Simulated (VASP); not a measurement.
Here is a VASP 6.6.1 calculation.

File INCAR:

```
SYSTEM = TiO2
ALGO = Normal ; DIPOL = 0.5 0.5 0.500
EDIFF = 1E-6 ; ENCUT = 520
GGA = PE ; GGA_COMPAT = .FALSE.
IDIPOL = 3 ; ISIF = 2
ISMEAR = 0 ; IVDW = 12
LASPH = .TRUE. ; LCHARG = .TRUE.
LDIPOL = .TRUE. ; LELF = .TRUE.
LREAL = .FALSE. ; LVACPOTAV = .TRUE.
LVHAR = .TRUE. ; LWAVE = .FALSE.
NBANDS = 19 ; NELM = 120
NELMDL = -8 ; PREC = Accurate
SIGMA = 0.02
```

Contents of KPOINTS:

```
k-points
0
G
  9 9 1
  0 0 0
```

POSCAR

```
TiO2
1.0
    2.9270000000      0.0000000000      0.0000000000
   -1.4635000000      2.5348563569      0.0000000000
    0.0000000000      0.0000000000     32.0000000000
Ti O
1 2
Direct
    0.0000000000      0.0000000000      0.5000000000
    0.3333333333      0.6666666667      0.5289687500
    0.6666666667      0.3333333333      0.4710312500
```

Potentials or basis: VASP PAW PBE potentials, release 64 (Ti_sv, O).

Command:

```sh
$ cat potpaw_PBE.64/Ti_sv/POTCAR potpaw_PBE.64/O/POTCAR > POTCAR
$ mpirun -np 1 vasp_std > vasp.out
```

(1) Estimate the dispersion energy per atom.

(2) Estimate the largest force.

(3) Predict the ionisation potential of the upper face.

Answers

(1) -0.141 eV.

(2) 1.449 eV/Å.

(3) 8.23 eV.

The PBE+D3(BJ) single point behind this (3 atoms in its input) took 77 s of wall time on one MPI rank of Intel Xeon 6975P-C (Granite Rapids). The host was shared, so the time is rough.
